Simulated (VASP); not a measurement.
A run of VASP 6.6.1 is set up as follows.

Contents of INCAR:

```
PREC = Accurate
ENCUT = 400
EDIFF = 1E-6
ISMEAR = 0
SIGMA = 0.02
LREAL = F
LASPH = T
NELM = 120
ALGO = Normal
ISIF = 2
LWAVE = F
LCHARG = F
LDIPOL = T
IDIPOL = 3
DIPOL = 0.5 0.5 0.501
GGA = PE
IVDW = 12
NBANDS = 18
GGA_COMPAT = F
NELMDL = -8
```

Contents of KPOINTS:

```
regular mesh
0
Gamma
  9 9 1
```

The input POSCAR:

```
GaPH2
1.0
    3.9550000000      0.0000000000      0.0000000000
   -1.9775000000      3.4251304720      0.0000000000
    0.0000000000      0.0000000000     32.0000000000
Ga P H
1 1 2
Direct
    0.3333333333      0.6666666667      0.5118176570
    0.6666666667      0.3333333333      0.4886367597
    0.3333333333      0.6666666667      0.5579296116
    0.6666666667      0.3333333333      0.4465233616
```

Potentials or basis: VASP PAW PBE potentials, release 64 (Ga_d, P, H).

Launch:

```console
$ cat potpaw_PBE.64/Ga_d/POTCAR potpaw_PBE.64/P/POTCAR potpaw_PBE.64/H/POTCAR > POTCAR
$ mpirun -np 1 vasp_std > vasp.out
```

Problem. Estimate the dispersion energy per atom.

Solution. -0.087 eV.

Problem. What does it give for the largest force?

Solution. 1.783 eV/Å.

Problem. What does it give for the band gap on the k mesh?

Solution. 2.20 eV.

Forces in eV/Å, atoms in the order of the input:
```
Ga   0.000  0.000 -1.164
P    0.000  0.000  1.600
H    0.000  0.000  1.347
H    0.000  0.000 -1.783
```

Run time: the PBE+D3(BJ) single point behind this (4 atoms in its input) needed 2.6 min of wall time on one MPI rank of Intel Xeon 8481C. The host was shared, so the time is rough.
